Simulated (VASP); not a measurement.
SiNi:

```
Si Ni
1.0
     4.49678    0.00000    0.00000
     0.00000    4.49678    0.00000
     0.00000    0.00000    4.49678
Si Ni
4 4
Direct
  0.86010 0.86010 0.86010
  0.63990 0.13990 0.36010
  0.36010 0.63990 0.13990
  0.13990 0.36010 0.63990
  0.14700 0.14700 0.14700
  0.35300 0.85300 0.64700
  0.64700 0.35300 0.85300
  0.85300 0.64700 0.35300
```

```yaml
Program: VASP 6.6.1
Task: relaxation of cell and atoms
Functional: r2SCAN
Potentials_or_basis: VASP PAW PBE potentials, release 64 (Si, Ni)
Cutoff: 600 eV
k_mesh: 4 × 4 × 4
Occupations: gaussian, width 0.1 eV
Spin: no spin polarisation
```

At the start: pressure -3.1 GPa; volume 11.37 Å³/atom.

Q: How do energy, volume and symmetry change on relaxing?

A: Over 8 steps the energy falls by 34.3 meV/atom and the volume is 11.11 Å³/atom (-2.2 %); space group P2_13 (No. 198, to 0.1 Å) before and after.

The path:
```
step  energy change (eV)  largest force (eV/Å)  pressure (GPa)  volume (Å³)
   1              0.0000                1.1841           -3.07        90.93
   2             -0.2214                0.5399            2.05        88.10
   3             -0.2363                0.3000            4.27        87.13
   4             -0.2612                0.1199           -2.48        90.07
   5             -0.2736                0.0575           -0.04        88.97
   6             -0.2736                0.0589           -0.18        89.00
   7             -0.2742                0.0437           -0.03        88.94
   8             -0.2745                0.0341            0.08        88.90
```

Final structure:
```
CELL_PARAMETERS angstrom
4.46305 0.00000 0.00000
0.00000 4.46305 0.00000
0.00000 0.00000 4.46305
ATOMIC_POSITIONS crystal
Si 0.84669 0.84669 0.84669
Si 0.65331 0.15331 0.34669
Si 0.34669 0.65331 0.15331
Si 0.15331 0.34669 0.65331
Ni 0.14974 0.14974 0.14974
Ni 0.35026 0.85026 0.64974
Ni 0.64974 0.35026 0.85026
Ni 0.85026 0.64974 0.35026
```

Caveat: the PAW data sets were made with another functional, which shifts forces and pressure a little.

Cost: the r2SCAN cell relaxation behind this (8 atoms in its input) took 6.3 min of wall time on one MPI rank of Intel Xeon 6975P-C (Granite Rapids). Launch command: `mpirun -np 1 vasp_std > vasp.out`. The host was shared with other jobs, which can slow a run.
